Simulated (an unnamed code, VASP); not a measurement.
Hf3Al3Mo2W2N10 in VASP and in the unnamed code

```
N Al Mo Hf W
1.0
     2.09550    2.05832    4.25851
    -2.12537   -2.16449    4.32646
     6.55542   -4.48100    2.17670
N Al Mo Hf W
10 3 2 3 2
Direct
  0.94791 0.75061 0.59918
  0.85756 0.24881 0.76760
  0.35123 0.73704 0.76962
  0.75385 0.73461 0.02982
  0.15345 0.74004 0.19778
  0.02472 0.25312 0.41112
  0.55062 0.73571 0.41388
  0.43589 0.24385 0.60746
  0.24270 0.26961 0.02650
  0.66869 0.28244 0.19202
  0.19516 0.98969 0.59798
  0.69452 0.49436 0.59620
  0.90960 0.49776 0.20688
  0.78213 0.00296 0.38772
  0.53057 0.51093 0.97555
  0.59696 0.98820 0.80698
  0.99871 0.01104 0.99903
  0.30270 0.48692 0.39937
  0.07357 0.49069 0.81451
  0.42252 0.01199 0.21744
```

Alike in both runs: functional PBEsol; k mesh 5 × 4 × 3; occupations gaussian, width 0.1 eV; no spin polarisation.

The unnamed code relaxed the structure, and its values are those at the end. VASP's run is a single point on that final structure, the one shown.

|  | VASP | unnamed code |
| --- | --- | --- |
| version | VASP 6.6.1 | unnamed code |
| potentials or method | VASP PAW PBE potentials, release 64 (N, Al, Mo_sv, Hf_pv, W_sv) | scalar-relativistic, plane waves, PAW |
| plane-wave cutoff (eV) | 520 | 420 |
| valence electrons in the cell | 145 | 193 |

|  | VASP | unnamed code | unnamed code less VASP |
| --- | --- | --- | --- |
| gap on the k mesh at the Fermi level (eV) | none | none | - |
| pressure (GPa) | -0.6 | 0.0 | +0.54 |
| rms of the force components (eV/Å) | 0.036 | 0.014 | -0.0216 |

VASP's potentials were made for PBE, not for PBEsol. A gap of «none» marks a metal or a gap that the smearing closes. VASP's potentials hold 145 valence electrons a cell and the unnamed code's 193, so a difference there can come from the potentials and not from the codes.

Neither program's run includes spin-orbit coupling.

Time and hardware:

- unnamed code: 92 s of wall time on 4 threads of an Intel Xeon Platinum 8259CL (Skylake/Cascade Lake), started by `dft run input.yaml --threads 4 --pin off --max-ram 9216MiB --backend cpu --events-out ev --progress --plain --runs-dir out`.

Each time is that of a single run on a host shared with other jobs, which can slow it. The unnamed code's time covers its whole relaxation, of 4 steps. The unnamed code was a development build.
